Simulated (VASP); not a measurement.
# Al3Pd (Cm) in VASP: relaxation of cell and atoms with PBE

Aim: the relaxation of cell and atoms of Al3Pd with PBE.

All numbers are computed with VASP 6.6.1; they aren't measurements. Logs are shortened: lines on timing, memory, paths and dates and some standing lists are left out, and cuts for length are marked.

### 1 The cell of the first run

It takes space group Cm (No. 8, monoclinic). Conventional cell: a = 5.137 Å, b = 2.957 Å, c = 8.443 Å, α = 90.00°, β = 91.50°, γ = 90.00°. Within 3.6 Å of Al (site symmetry m) lie 12 Al at 2.75 to 2.96 Å. Within 3.4 Å of Al (site symmetry m) lie 3 Pd at 2.61 to 2.62 Å and 9 Al at 2.75 to 2.96 Å. Al (site symmetry m) has 3 Pd at 2.62 Å and 9 Al at 2.79 to 2.96 Å within 3.5 Å. Pd (site symmetry m) has 6 Al at 2.61 to 2.62 Å and 6 Pd at 2.96 Å within 3.4 Å.

### 2 Relaxation of cell and atoms, PBE

File INCAR:

```
ALGO = Normal ; EDIFF = 1E-6
EDIFFG = -0.04 ; ENCUT = 600
GGA = PE ; IBRION = 2
ISIF = 3 ; ISMEAR = 0
LASPH = True ; LCHARG = False
LREAL = False ; LWAVE = False
NELM = 80 ; NSW = 90
PREC = Accurate ; SIGMA = 0.1
```

File KPOINTS:

```
k-points
0
Gamma
  6 6 2
```

File POSCAR:

```
Al3Pd
1.0
    2.5686872194     -1.4787059980      0.0000000000
    2.5686872194      1.4787059980      0.0000000000
   -0.2203926895      0.0000000000      8.4400622772
Al Pd
3 1
Direct
    0.5773556510      0.5773556510      0.0001189512
    0.2553158928      0.2553158928      0.7347604971
    0.2390292313      0.2390292313      0.2651226767
    0.9159834888      0.9159834888      0.4999978750
```

Potentials or basis: VASP PAW PBE potentials, release 64 (Al, Pd).

Run with:

```console
cat potpaw_PBE.64/Al/POTCAR potpaw_PBE.64/Pd/POTCAR > POTCAR
mpirun -np 1 vasp_std > vasp.out
```

OUTCAR:

```text
EDIFF = 1E-6
   EDIFFG = -0.04
   ENCUT = 600
   GGA = PE
   IBRION = 2
   ISIF = 3
   ISMEAR = 0
   LASPH = True
   LREAL = False
   NELM = 80
   NSW = 90
   PREC = Accurate

 ion  position               nearest neighbor table
   1  0.577  0.577  0.000-   2 2.75   3 2.79   3 2.79   2 2.85   2 2.85   3 2.87
   2  0.255  0.255  0.735-   4 2.61   4 2.62   4 2.62   1 2.75   1 2.85   1 2.85
   3  0.239  0.239  0.265-   4 2.62   4 2.62   4 2.62   1 2.79   1 2.79   1 2.87
   4  0.916  0.916  0.500-   2 2.61   3 2.62   3 2.62   3 2.62   2 2.62   2 2.62

  LATTYP: Found a base centered monoclinic cell.
 ALAT       =     5.1373744388
 B/A-ratio  =     0.5756660394
 C/A-ratio  =     1.6434346785
 COS(beta)  =    -0.0261037870

  Lattice vectors:

 A1 = (   2.5686872194,  -1.4787059980,   0.0000000000)
 A2 = (   2.5686872194,   1.4787059980,   0.0000000000)
 A3 = (  -0.2203926895,   0.0000000000,   8.4400622772)

Analysis of symmetry for initial positions (statically):
=====================================================================
 Subroutine PRICEL returns:
 Original cell was already a primitive cell.

 Routine SETGRP: Setting up the symmetry group for a
 base centered monoclinic supercell.

 Subroutine GETGRP returns: Found  2 space group operations
 (whereof  2 operations were pure point group operations)
 out of a pool of  4 trial point group operations.

The static configuration has the point symmetry C_1h.

Analysis of symmetry for dynamics (positions and initial velocities):
=====================================================================
 Subroutine PRICEL returns:
 Original cell was already a primitive cell.

 Routine SETGRP: Setting up the symmetry group for a
 base centered monoclinic supercell.

 Subroutine GETGRP returns: Found  2 space group operations
 (whereof  2 operations were pure point group operations)
 out of a pool of  4 trial point group operations.

The dynamic configuration has the point symmetry C_1h.

 Subroutine INISYM returns: Found  2 space group operations
 (whereof  2 operations are pure point group operations),
 and found     1 'primitive' translations

----------------------------------------------------------------------------------------

                                     Primitive cell

  volume of cell :      64.1163

  direct lattice vectors                    reciprocal lattice vectors
     2.568687219 -1.478705998  0.000000000     0.194651959 -0.338133477  0.005082885
     2.568687219  1.478705998  0.000000000     0.194651959  0.338133477  0.005082885
    -0.220392689  0.000000000  8.440062277     0.000000000  0.000000000  0.118482538
[... 128 lines left out ...]

 number of electron      18.9999999 magnetization

 Free energy of the ion-electron system (eV)
  ---------------------------------------------------
  ext. energy  EPLUGINS =         0.00000000
  ---------------------------------------------------
  free energy    TOTEN  =       -17.78169011 eV

  energy without entropy =      -17.77452848  energy(sigma->0) =      -17.77810929

------------------------ aborting loop because EDIFF is reached ----------------------------------------

  FORCE on cell =-STRESS in cart. coord.  units (eV):
  Direction    XX          YY          ZZ          XY          YZ          ZX
  --------------------------------------------------------------------------------------
  -------------------------------------------------------------------------------------
  Total        0.2669298      0.4017220     -0.4533634      0.0000000      0.0000000     -0.2204088
  in kB        6.6702010     10.0384692    -11.3289151      0.0000000      0.0000000     -5.5077071
  external PRESSURE =       1.7932517 kB  Pullay stress =       0.0000000 kB
[... 95 lines left out ...]
  FREE ENERGIE OF THE ION-ELECTRON SYSTEM (eV)
  ---------------------------------------------------
  free  energy   TOTEN  =       -17.7879625860 eV

  energy  without entropy=      -17.7832644548  energy(sigma->0) =      -17.78561352

[... ionic steps 4 to 38 ...]

--------------------------------------- Ionic step       39  -------------------------------------------

 number of electron      19.0000000 magnetization

------------------------ aborting loop because EDIFF is reached ----------------------------------------
[... 71 lines left out ...]
--------------------------------------- Ionic step       41  -------------------------------------------

 number of electron      18.9999998 magnetization

 Free energy of the ion-electron system (eV)
  ---------------------------------------------------
  ext. energy  EPLUGINS =         0.00000000
  ---------------------------------------------------
  free energy    TOTEN  =       -17.95981365 eV

  energy without entropy =      -17.94937975  energy(sigma->0) =      -17.95459670

 E-fermi :   8.4560     XC(G=0): -10.8829

 val. band max:        8.4320222817   @ k =   0.5000   0.1667  -0.0000
 cond. band min:       8.5110325926   @ k =  -0.3333   0.1667  -0.0000
 fundamental gap:      0.0790103108
 Fermi energy:         8.4559919547

 k-point     1 :       0.0000    0.0000    0.0000
  band No.  band energies     occupation
      1      -2.0600      2.00000
      2      -0.0674      2.00000
      3       0.7761      2.00000
      4       3.7220      2.00000
      5       5.2351      2.00000
      6       5.2663      2.00000
      7       5.9150      2.00000
      8       5.9193      2.00000
      9       6.1425      2.00000
     10       8.7686      0.00001
     11      16.2545      0.00000
     12      18.1518      0.00000
     13      18.2537      0.00000
[... 354 lines left out ...]
  band No.  band energies     occupation
      1       2.1120      2.00000
      2       2.8070      2.00000
      3       3.7908      2.00000
      4       4.3075      2.00000
      5       4.8442      2.00000
      6       4.9775      2.00000
      7       5.8534      2.00000
      8       6.4738      2.00000
      9       7.6881      2.00000
     10       8.3788      1.72498
     11       9.4967      0.00000
     12      10.4154      0.00000
     13      10.7243      0.00000

 [... further k-points ...]

------------------------ aborting loop because EDIFF is reached ----------------------------------------

  FORCE on cell =-STRESS in cart. coord.  units (eV):
  Direction    XX          YY          ZZ          XY          YZ          ZX
  --------------------------------------------------------------------------------------
  -------------------------------------------------------------------------------------
  Total        0.0620003      0.0619828      0.1522864      0.0000000      0.0000000     -0.0538957
  in kB        1.5537662      1.5533263      3.8163910      0.0000000      0.0000000     -1.3506585
  external PRESSURE =       2.3078278 kB  Pullay stress =       0.0000000 kB
[... 19 lines left out ...]
  FREE ENERGIE OF THE ION-ELECTRON SYSTEM (eV)
  ---------------------------------------------------
  free  energy   TOTEN  =       -17.9598136472 eV

  energy  without entropy=      -17.9493797472  energy(sigma->0) =      -17.95459670

 reached required accuracy - stopping structural energy minimisation
```

OSZICAR:

```text
N       E                     dE             d eps       ncg     rms          rms(c)
DAV:   1     0.626578164942E+02    0.62658E+02   -0.84228E+03   676   0.137E+03
DAV:   2    -0.155753392980E+02   -0.78233E+02   -0.73523E+02   756   0.208E+02
DAV:   3    -0.183031322748E+02   -0.27278E+01   -0.26564E+01   871   0.367E+01
[... 331 lines left out ...]
DAV:   1    -0.179602027665E+02   -0.57643E-03   -0.50706E-02   676   0.167E+00    0.143E-01
DAV:   2    -0.179599700398E+02    0.23273E-03   -0.49797E-03   811   0.743E-01    0.816E-02
DAV:   3    -0.179598203239E+02    0.14972E-03   -0.86500E-04   771   0.312E-01    0.243E-02
DAV:   4    -0.179598140575E+02    0.62664E-05   -0.31774E-05   841   0.466E-02    0.114E-02
DAV:   5    -0.179598136472E+02    0.41023E-06   -0.55629E-06   776   0.216E-02
  41 F= -.17959814E+02 E0= -.17954597E+02  d E =-.190472E-02
```

It took 6.3 min on 1 thread of Intel Xeon Platinum 8488C (Sapphire Rapids), shared host; peak memory 0.23 GiB.

Results:

* Free energy: -17.9598 eV
* Relaxed volume: 15.98 Å³/atom
* Relaxed cell: a = 2.976 Å, b = 2.976 Å, c = 8.530 Å, α = 100.30°, β = 100.30°, γ = 59.84°
* Space group after relaxing (to 0.1 Å): R3m (No. 160)
* Energy gained by relaxing: 44.5 meV/atom
* Ionic steps: 41
* Pressure after relaxing: 0.2 GPa
* Largest force after relaxing: 0.030 eV/Å
* Band gap on the k mesh: zero (an odd number of electrons rules out a gap without spin polarisation)

Forces in eV/Å, atoms in the order of the input:
```
Al  -0.020  0.000  0.003
Al  -0.012  0.000 -0.014
Al   0.017  0.000 -0.014
Pd   0.015  0.000  0.025
```

Step by step:
```csv
step,energy change (eV),largest force (eV/Å),pressure (GPa),volume (Å³)
1,0.0000,0.1025,0.18,64.12
3,-0.0063,0.0380,0.03,64.37
5,-0.0090,0.0982,-0.22,64.60
7,-0.0100,0.0764,0.28,64.33
9,-0.0107,0.0743,0.27,64.37
11,-0.0134,0.1392,-0.28,65.02
13,-0.0167,0.1150,-0.14,65.00
15,-0.0335,0.2025,0.52,64.86
17,-0.0512,0.5819,1.29,64.60
19,-0.0532,0.6168,1.26,64.62
21,-0.0528,0.7468,1.20,64.69
23,-0.0568,0.6781,1.14,64.68
25,-0.0734,0.6072,0.57,64.90
27,-0.1059,0.3526,-1.54,65.79
29,-0.1128,0.2961,-1.37,65.58
31,-0.1132,0.4950,3.09,62.66
33,-0.1317,0.3143,0.57,64.11
35,-0.1532,0.2971,-0.65,64.26
37,-0.1676,0.2116,0.87,63.39
39,-0.1762,0.1475,-0.39,64.24
41,-0.1781,0.0297,0.23,63.93
```

Final structure:
```
Al Pd
1.0
     2.56875   -1.48455   -0.23784
     2.56875    1.48455   -0.23784
    -0.98326    0.00000    8.47352
Al Pd
3 1
Cartesian
  3.6451 0.0000 -0.3299
  0.7418 0.0000 6.0832
  0.3697 0.0000 2.1969
  3.9803 0.0000 3.8147
```

Caveat: the k points lie up to 0.41 Å⁻¹ apart in the final cell, too coarse for converged energies and pressures of a metal.

The gap in the log of VASP goes by the Fermi energy; the results here count the filled bands.